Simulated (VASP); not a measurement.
# Cr (Im-3m) in VASP: further runs

The runs below take Cr through single point, with PBE.

All numbers are computed with VASP 6.6.1; they aren't measurements. Logs are shortened: lines on timing, memory, paths and dates and some standing lists are left out, and cuts for length are marked.

## 1. The cell of the first run

Symmetry: Im-3m, No. 229, cubic system. The conventional cell has a = 2.865 Å, b = 2.865 Å, c = 2.865 Å, α = 90.00°, β = 90.00°, γ = 90.00°. Cr (site symmetry m-3m) has 14 Cr at 2.48 to 2.87 Å within 3.3 Å.

## 2. Single point, PBE, non-collinear spin, typed start, spin-orbit coupling

INCAR reads:

```
SYSTEM = Cr
  PREC = Accurate
  ENCUT = 520
  EDIFF = 1E-6
  ISMEAR = -1
  SIGMA = 0.05
  LREAL = .FALSE.
  LASPH = .TRUE.
  NELM = 150
  ALGO = Normal
  ISIF = 2
  LWAVE = .FALSE.
  LCHARG = .TRUE.
  MAGMOM = 0 0 1.01 0 0 -1.01
  LORBIT = 11
  LSORBIT = .TRUE.
  GGA_COMPAT = .FALSE.
  LORBMOM = .TRUE.
  LMAXMIX = 4
  GGA = PE
  LVHAR = .TRUE.
  NBANDS = 36
```

KPOINTS reads:

```
Automatic mesh
0
G
  11 11 11
  0 0 0
```

POSCAR reads:

```
Cr
1.0
    2.8652961636      0.0000000000      0.0000000000
    0.0000000000      2.8652961636      0.0000000000
    0.0000000000      0.0000000000      2.8652961636
Cr
2
Direct
    0.0000000000      0.0000000000      0.0000000000
    0.5000000000      0.5000000000      0.5000000000
```

Potentials or basis: VASP PAW PBE potentials, release 64 (Cr_pv).

Run with:

```
> cat potpaw_PBE.64/Cr_pv/POTCAR > POTCAR
> mpirun -np 1 vasp_ncl > vasp.out
```

OUTCAR:

```text
SYSTEM = Cr
   PREC = Accurate
   ENCUT = 520
   EDIFF = 1E-6
   ISMEAR = -1
   LREAL = .FALSE.
   LASPH = .TRUE.
   NELM = 150
   ISIF = 2
   LORBIT = 11
   LSORBIT = .TRUE.
   GGA = PE

 ion  position               nearest neighbor table
   1  0.000  0.000  0.000-   2 2.48   2 2.48   2 2.48   2 2.48   2 2.48   2 2.48   2 2.48   2 2.48

   2  0.500  0.500  0.500-   1 2.48   1 2.48   1 2.48   1 2.48   1 2.48   1 2.48   1 2.48   1 2.48

  LATTYP: Found a simple cubic cell.
 ALAT       =     2.8652961636

  Lattice vectors:

 A1 = (   2.8652961636,   0.0000000000,   0.0000000000)
 A2 = (   0.0000000000,   2.8652961636,   0.0000000000)
 A3 = (   0.0000000000,   0.0000000000,   2.8652961636)

Analysis of symmetry for initial positions (statically):
=====================================================================
 Subroutine PRICEL returns following result:

  LATTYP: Found a body centered cubic cell.
 ALAT       =     2.8652961636

  Lattice vectors:

 A1 = (   1.4326480818,   1.4326480818,  -1.4326480818)
 A2 = (  -1.4326480818,   1.4326480818,   1.4326480818)
 A3 = (   1.4326480818,  -1.4326480818,   1.4326480818)

   2 primitive cells build up your supercell.

 Routine SETGRP: Setting up the symmetry group for a
 simple cubic supercell.

 Subroutine GETGRP returns: Found 48 space group operations
 (whereof 48 operations were pure point group operations)
 out of a pool of 48 trial point group operations.

The static configuration has the point symmetry O_h .

Analysis of symmetry for dynamics (positions and initial velocities):
=====================================================================
 Subroutine PRICEL returns following result:

  LATTYP: Found a body centered cubic cell.
 ALAT       =     2.8652961636

  Lattice vectors:

 A1 = (   1.4326480818,   1.4326480818,  -1.4326480818)
 A2 = (  -1.4326480818,   1.4326480818,   1.4326480818)
 A3 = (   1.4326480818,  -1.4326480818,   1.4326480818)

   2 primitive cells build up your supercell.

 Routine SETGRP: Setting up the symmetry group for a
 simple cubic supercell.

 Subroutine GETGRP returns: Found 48 space group operations
 (whereof 48 operations were pure point group operations)
 out of a pool of 48 trial point group operations.

The dynamic configuration has the point symmetry O_h .

Analysis of structural, dynamic, and magnetic symmetry:
=====================================================================
 Subroutine PRICEL returns:
 Original cell was already a primitive cell.

 Routine SETGRP: Setting up the symmetry group for a
 simple cubic supercell.

 Subroutine GETGRP returns: Found 16 space group operations
 (whereof  8 operations were pure point group operations)
 out of a pool of 48 trial point group operations.

The overall configuration has the point symmetry C_4h.
 The point group associated with its full space group is D_4h.

 Subroutine INISYM returns: Found 16 space group operations
 (whereof  8 operations are pure point group operations),
 and found     1 'primitive' translations

----------------------------------------------------------------------------------------

                                     Primitive cell

  volume of cell :      23.5239

  direct lattice vectors                    reciprocal lattice vectors
     2.865296164  0.000000000  0.000000000     0.349004062  0.000000000  0.000000000
     0.000000000  2.865296164  0.000000000     0.000000000  0.349004062  0.000000000
     0.000000000  0.000000000  2.865296164     0.000000000  0.000000000  0.349004062

  length of vectors
     2.865296164  2.865296164  2.865296164     0.349004062  0.349004062  0.349004062

  position of ions in fractional coordinates (direct lattice)
     0.000000000  0.000000000  0.000000000
     0.500000000  0.500000000  0.500000000

  ion indices of the primitive-cell ions
   primitive index   ion index
                 1           1
                 2           2
[... 106 lines left out ...]
 NGX is ok and might be reduce to    24

[... 38 lines left out ...]
      1.43265      1.43265      1.43265         0.000000      0.000000      0.000000
 -----------------------------------------------------------------------------------
    total drift:                                0.000000     -0.000000     -0.000000

  FREE ENERGIE OF THE ION-ELECTRON SYSTEM (eV)
  ---------------------------------------------------
  free  energy   TOTEN  =       -19.0901209141 eV

  energy  without entropy=      -19.0862929840  energy(sigma->0) =      -19.08820695

 orbital moment (x)

 # of ion     p       d       tot
 ----------------------------------------
  1        -0.000  -0.000  -0.000
  2         0.000   0.000   0.000
 ----------------------------------------
           -0.000  -0.000  -0.000

 orbital moment (y)

 # of ion     p       d       tot
 ----------------------------------------
  1         0.000  -0.000  -0.000
  2         0.000  -0.000  -0.000
 ----------------------------------------
            0.000  -0.000  -0.000

 orbital moment (z)

 # of ion     p       d       tot
 ----------------------------------------
  1         0.000  -0.006  -0.006
  2        -0.000   0.006   0.006
 ----------------------------------------
           -0.000  -0.000  -0.000

 Spin-Orbit-Coupling matrix elements

 Ion:    1  E_soc:     -0.0226959
 l=   1
     0.0000000    -0.0030421    -0.0030396
    -0.0030421     0.0000000    -0.0030421
    -0.0030396    -0.0030421     0.0000000
 l=   2
     0.0000000    -0.0001966     0.0000000    -0.0001966    -0.0005350
    -0.0001966     0.0000000    -0.0004241    -0.0001646    -0.0001416
     0.0000000    -0.0004241     0.0000000    -0.0004241     0.0000000
    -0.0001966    -0.0001646    -0.0004241     0.0000000    -0.0001416
    -0.0005350    -0.0001416     0.0000000    -0.0001416     0.0000000
 l=   3
     0.0000000     0.0000000     0.0000000     0.0000000     0.0000000     0.0000000     0.0000000
     0.0000000     0.0000000     0.0000000     0.0000000     0.0000000     0.0000000     0.0000000
     0.0000000     0.0000000     0.0000000     0.0000000     0.0000000     0.0000000     0.0000000
     0.0000000     0.0000000     0.0000000     0.0000000     0.0000000     0.0000000     0.0000000
     0.0000000     0.0000000     0.0000000     0.0000000     0.0000000     0.0000000     0.0000000
     0.0000000     0.0000000     0.0000000     0.0000000     0.0000000     0.0000000     0.0000000
     0.0000000     0.0000000     0.0000000     0.0000000     0.0000000     0.0000000     0.0000000

 Ion:    2  E_soc:     -0.0226959
 l=   1
     0.0000000    -0.0030421    -0.0030396
    -0.0030421     0.0000000    -0.0030421
    -0.0030396    -0.0030421     0.0000000
 l=   2
     0.0000000    -0.0001966     0.0000000    -0.0001966    -0.0005350
    -0.0001966     0.0000000    -0.0004241    -0.0001646    -0.0001416
     0.0000000    -0.0004241     0.0000000    -0.0004241     0.0000000
    -0.0001966    -0.0001646    -0.0004241     0.0000000    -0.0001416
    -0.0005350    -0.0001416     0.0000000    -0.0001416     0.0000000
 l=   3
     0.0000000     0.0000000     0.0000000     0.0000000     0.0000000     0.0000000     0.0000000
     0.0000000     0.0000000     0.0000000     0.0000000     0.0000000     0.0000000     0.0000000
     0.0000000     0.0000000     0.0000000     0.0000000     0.0000000     0.0000000     0.0000000
     0.0000000     0.0000000     0.0000000     0.0000000     0.0000000     0.0000000     0.0000000
     0.0000000     0.0000000     0.0000000     0.0000000     0.0000000     0.0000000     0.0000000
     0.0000000     0.0000000     0.0000000     0.0000000     0.0000000     0.0000000     0.0000000
     0.0000000     0.0000000     0.0000000     0.0000000     0.0000000     0.0000000     0.0000000

 total charge

# of ion       s       p       d       tot
------------------------------------------
    1        0.434   6.392   4.196  11.022
    2        0.434   6.392   4.196  11.022
--------------------------------------------------
tot          0.868  12.784   8.392  22.045

 magnetization (x)

# of ion       s       p       d       tot
------------------------------------------
    1        0.000   0.000   0.000   0.000
    2        0.000  -0.000   0.000  -0.000
--------------------------------------------------
tot          0.000  -0.000   0.000  -0.000

 magnetization (y)

# of ion       s       p       d       tot
------------------------------------------
    1        0.000   0.000   0.000   0.000
    2        0.000   0.000   0.000   0.000
--------------------------------------------------
tot          0.000   0.000   0.000   0.000

 magnetization (z)

# of ion       s       p       d       tot
------------------------------------------
    1        0.014   0.008   1.072   1.093
    2       -0.014  -0.008  -1.072  -1.093
--------------------------------------------------
tot          0.000   0.000   0.000   0.000
```

It took 6.1 min on 1 thread of AMD EPYC 9R45 (Zen 5), shared host; peak memory 0.27 GiB.

What came out:

```yaml
Free_energy: -19.0901 eV
Pressure: -0.1 GPa
Net_moment: 0.00 μB per cell
Valence_electrons_inside_the_program's_atomic_spheres: Cr 11.02
```

Stress tensor (GPa, compression positive):
```
-0.04  0.00  0.00
 0.00 -0.04  0.00
 0.00  0.00 -0.15
```

Moments on the atoms (μB; x, y, z):
```
Cr   0.00  0.00  1.09
Cr   0.00  0.00 -1.09
```

## 3. Single point, PBE, collinear spin, antiferromagnetic start (12.23 Å³/atom)

This run uses another cell than the first one, of 12.23 Å³/atom.

INCAR reads:

```
  ALGO = Normal
  EDIFF = 1E-7
  ENCUT = 520
  GGA = PE
  ISIF = 2
  ISMEAR = -1
  ISPIN = 2
  LASPH = T
  LCHARG = F
  LMAXMIX = 4
  LORBIT = 11
  LREAL = F
  LWAVE = F
  MAGMOM = 1.01 -1.01
  NBANDS = 23
  NELM = 150
  PREC = Accurate
  SIGMA = 0.05
```

KPOINTS reads:

```
k-points
0
Gamma
  18 18 18
```

POSCAR reads:

```
Cr
1.0
    2.9030017529      0.0000000000      0.0000000000
    0.0000000000      2.9030017529      0.0000000000
    0.0000000000      0.0000000000      2.9030017529
Cr
2
Direct
    0.0000000000      0.0000000000      0.0000000000
    0.5000000000      0.5000000000      0.5000000000
```

Potentials or basis: VASP PAW PBE potentials, release 64 (Cr_pv).

Run with:

```
> cat potpaw_PBE.64/Cr_pv/POTCAR > POTCAR
> mpirun -np 1 vasp_std > vasp.out
```

Run time: 1.9 min. Hardware: 1 thread of AMD EPYC 9R45 (Zen 5), shared host; peak memory 0.24 GiB.

The run converged. Its results:

```
Free energy                                           : -19.0459 eV
Pressure                                              : -6.2 GPa
Band gap on the k mesh                                : zero (filled and empty bands overlap)
Net moment                                            : 0.00 μB per cell
Site moments                                          : Cr +1.38, -1.38 μB
Valence electrons inside the program's atomic spheres : Cr 10.94
```

Levels at points of the mesh, in eV from the Fermi level:
Spin up:
| k point | band 9 | band 10 | band 11 | band 12 | band 13 | band 14 | band 15 | band 16 |
| --- | --- | --- | --- | --- | --- | --- | --- | --- |
| (0.00, 0.00, 0.00) | -3.93 | -0.86 | -0.86 | -0.86 | 1.25 | 1.25 | 2.57 | 2.57 |
| (0.50, 0.00, 0.00) | -2.01 | -1.05 | -0.87 | -0.87 | 0.07 | 0.38 | 0.38 | 1.49 |
| (0.50, 0.50, 0.00) | -2.24 | -2.24 | 0.94 | 1.00 | 1.00 | 1.05 | 1.38 | 2.09 |
| (0.50, 0.50, 0.50) | -2.54 | -1.68 | -1.68 | -1.68 | 1.00 | 1.00 | 2.14 | 2.14 |
Spin down:
```
           k point  band 10  band 11  band 12  band 13  band 14  band 15
(0.00, 0.00, 0.00)    -0.86    -0.86    -0.86     1.25     1.25     2.57
(0.50, 0.00, 0.00)    -1.05    -0.87    -0.87     0.07     0.38     0.38
(0.50, 0.50, 0.00)    -2.24     0.94     1.00     1.00     1.05     1.38
(0.50, 0.50, 0.50)    -1.68    -1.68    -1.68     1.00     1.00     2.14
```

Caveat: the cell stands under tension; an empty level that is flat over the whole mesh can mark a ghost state of the potentials, or a narrow d or f band; the antiferromagnetic order is the one typed at the start, and another may lie lower.

## 4. Single point, PBE, collinear spin, antiferromagnetic start (12.70 Å³/atom)

This run uses another cell than the first one, of 12.70 Å³/atom.

INCAR reads:

```
ALGO = Normal ; EDIFF = 1E-6
ENCUT = 520 ; GGA = PE
ISIF = 2 ; ISMEAR = -1
ISPIN = 2 ; LASPH = T
LCHARG = F ; LMAXMIX = 4
LORBIT = 11 ; LREAL = F
LWAVE = F ; MAGMOM = 1.01 -1.01
NBANDS = 23 ; NELM = 150
PREC = Accurate ; SIGMA = 0.05
```

KPOINTS is that of step 3.

POSCAR reads:

```
Cr
1.0
    2.9397525119      0.0000000000      0.0000000000
    0.0000000000      2.9397525119      0.0000000000
    0.0000000000      0.0000000000      2.9397525119
Cr
2
Direct
    0.0000000000      0.0000000000      0.0000000000
    0.5000000000      0.5000000000      0.5000000000
```

Run with:

```
> cat potpaw_PBE.64/Cr_pv/POTCAR > POTCAR
> mpirun -np 1 vasp_std > vasp.out
```

Run time: 1.9 min. Hardware: 1 thread of AMD EPYC 9R45 (Zen 5), shared host; peak memory 0.25 GiB.

Results (log left out):

* Free energy: -18.9965 eV
* Pressure: -10.6 GPa
* Band gap on the k mesh: zero (filled and empty bands overlap)
* Net moment: 0.00 μB per cell
* Site moments: Cr +1.63, -1.63 μB
* Valence electrons inside the program's atomic spheres: Cr 10.87

Levels at points of the mesh, in eV from the Fermi level:
Spin up:
```
           k point  band 10  band 11  band 12  band 13  band 14  band 15
(0.00, 0.00, 0.00)    -0.86    -0.86    -0.86     1.24     1.24     2.54
(0.50, 0.00, 0.00)    -0.95    -0.95    -0.84    -0.06     0.52     0.52
(0.50, 0.50, 0.00)    -2.15     0.78     0.90     0.90     0.97     1.40
(0.50, 0.50, 0.50)    -1.52    -1.52    -1.52     0.83     0.83     2.21
```
Spin down:
```csv
k point,band 9,band 10,band 11,band 12,band 13,band 14,band 15,band 16
"(0.00, 0.00, 0.00)",-3.75,-0.86,-0.86,-0.86,1.24,1.24,2.54,2.54
"(0.50, 0.00, 0.00)",-2.00,-0.95,-0.95,-0.84,-0.06,0.52,0.52,1.60
"(0.50, 0.50, 0.00)",-2.15,-2.15,0.78,0.90,0.90,0.97,1.40,2.15
"(0.50, 0.50, 0.50)",-2.52,-1.52,-1.52,-1.52,0.83,0.83,2.21,2.21
```

Caveat: the cell stands under tension; the antiferromagnetic order is the one typed at the start, and another may lie lower.

## 5. Single point, PBE, collinear spin, ferromagnetic start

This run uses another cell than the first one: it holds 1 atom, not 2.

INCAR reads:

```
SYSTEM = Cr
ALGO     = Normal         ! electronic algorithm
EDIFF    = 1E-6           ! SCF threshold, eV
ENCUT    = 700            ! plane-wave cutoff, eV
GGA      = PE             ! functional
GGA_COMPAT= .False.      
ISIF     = 2              ! what is computed and relaxed
ISMEAR   = 0              ! smearing method
ISPIN    = 2              ! spin polarisation
LASPH    = .True.         ! aspherical terms in the spheres
LCHARG   = .False.        ! write CHGCAR
LMAXMIX  = 4              ! l up to which the mixer works
LORBIT   = 11             ! projections on sites
LREAL    = .False.        ! projectors in reciprocal space
LWAVE    = .False.        ! write WAVECAR
MAGMOM   = 1.5            ! initial moments
NBANDS   = 17             ! bands
NELM     = 200            ! most SCF steps
PREC     = Accurate       ! precision mode
SIGMA    = 1.0            ! smearing width, eV
```

KPOINTS reads:

```
k-points
0
Gamma
  15 15 15
  0 0 0
```

POSCAR reads:

```
Cr
1.0
   -1.4240148648      1.4240148648      1.4240148648
    1.4240148648     -1.4240148648      1.4240148648
    1.4240148648      1.4240148648     -1.4240148648
Cr
1
Direct
    0.0000000000      0.0000000000      0.0000000000
```

Potentials or basis: VASP PAW PBE potentials, release 64 (Cr_sv).

Run with:

```
> cat potpaw_PBE.64/Cr_sv/POTCAR > POTCAR
> mpirun -np 1 vasp_std > vasp.out
```

Run time: 56 s. Hardware: 1 thread of Intel Xeon Platinum 8559C (Emerald Rapids), shared host; peak memory 0.18 GiB.

The run converged. Its results:

```yaml
Free_energy: -9.8333 eV
Pressure: 3.9 GPa
Band_gap_on_the_k_mesh: zero (filled and empty bands overlap)
Net_moment: 0.00 μB per cell
Valence_electrons_inside_the_program's_atomic_spheres: Cr 11.80
```

Levels at points of the mesh, in eV from the Fermi level:
Spin up:
| k point | band 3 | band 4 | band 5 | band 6 | band 7 | band 8 | band 9 | band 10 | band 11 | band 12 |
| --- | --- | --- | --- | --- | --- | --- | --- | --- | --- | --- |
| (0.00, 0.00, 0.00) | -42.50 | -42.50 | -7.82 | -0.75 | -0.75 | -0.75 | 1.32 | 1.32 | 22.43 | 22.43 |
Spin down:
```csv
k point,band 4,band 5,band 6,band 7,band 8,band 9,band 10,band 11
"(0.00, 0.00, 0.00)",-42.50,-7.82,-0.75,-0.75,-0.75,1.32,1.32,22.43
```

Caveat: the cell stands under pressure; so wide a smearing shifts energies and pressures; the moments typed at the start vanished in this run.

## 6. Single point, PBE

This run uses another cell than the first one: it holds 1 atom, not 2.

INCAR reads:

```
PREC = Accurate
ENCUT = 700
EDIFF = 1E-6
ISMEAR = -1
SIGMA = 0.1
LREAL = F
LASPH = T
NELM = 120
ALGO = Normal
ISIF = 2
LWAVE = F
LCHARG = F
GGA = PE
NBANDS = 13
GGA_COMPAT = F
```

KPOINTS reads:

```
Automatic mesh
0
Gamma
  9 9 9
```

POSCAR reads:

```
Cr
1.0
   -1.4243177237      1.4243177237      1.4243177237
    1.4243177237     -1.4243177237      1.4243177237
    1.4243177237      1.4243177237     -1.4243177237
Cr
1
Direct
    0.0000000000      0.0000000000      0.0000000000
```

Potentials or basis: VASP PAW PBE potentials, release 64 (Cr_sv).

Run with:

```
> cat potpaw_PBE.64/Cr_sv/POTCAR > POTCAR
> mpirun -np 1 vasp_std > vasp.out
```

It took 6.2 s on 1 thread of Intel Xeon Platinum 8259CL at 2.50GHz (Skylake/Cascade Lake), shared host; peak memory 0.13 GiB.

It converged, with:

* Free energy: -9.6322 eV
* Pressure: -1.4 GPa
* Band gap on the k mesh: zero (bands 7 and 8 overlap by 3.03 eV)

Levels at points of the mesh, in eV from the Fermi level:
```
           k point  band 4  band 5  band 6  band 7  band 8  band 9  band 10  band 11
(0.00, 0.00, 0.00)  -42.69   -7.90   -0.91   -0.91   -0.91    1.15     1.15    22.36
```

Caveat: the run has no spin polarisation.

## 7. The runs side by side

```tsv
potentials or basis	spin	cell	k mesh	cutoff (eV)	smearing	gap on the mesh (eV)	pressure (GPa)	moment (μB)
VASP PAW PBE potentials, release 64 (Cr_pv)	non-collinear, typed start, SOC	a = 2.865 Å, 2 atoms, atomic positions A	11 × 11 × 11	520	fermi-dirac 0.05 eV	-	-0.1	0.00
VASP PAW PBE potentials, release 64 (Cr_pv)	collinear, antiferromagnetic start	a = 2.903 Å, 2 atoms, atomic positions A	18 × 18 × 18	520	fermi-dirac 0.05 eV	none	-6.2	0.00
VASP PAW PBE potentials, release 64 (Cr_pv)	collinear, antiferromagnetic start	a = 2.940 Å, 2 atoms, atomic positions A	18 × 18 × 18	520	fermi-dirac 0.05 eV	none	-10.6	0.00
VASP PAW PBE potentials, release 64 (Cr_sv)	off	a = 2.467 Å, angles 109.5°, 1 atom, atomic positions B	9 × 9 × 9	700	fermi-dirac 0.1 eV	none	-1.4	-
```

Alike in all rows: task single point; level PBE.

Caveats: the cell stands under tension (at least some runs); the antiferromagnetic order is the one typed at the start, and another may lie lower (at least some runs); an empty level that is flat over the whole mesh can mark a ghost state of the potentials, or a narrow d or f band (at least some runs).

Total energies depend on the potentials used, so only differences within one code and one set of settings carry meaning.
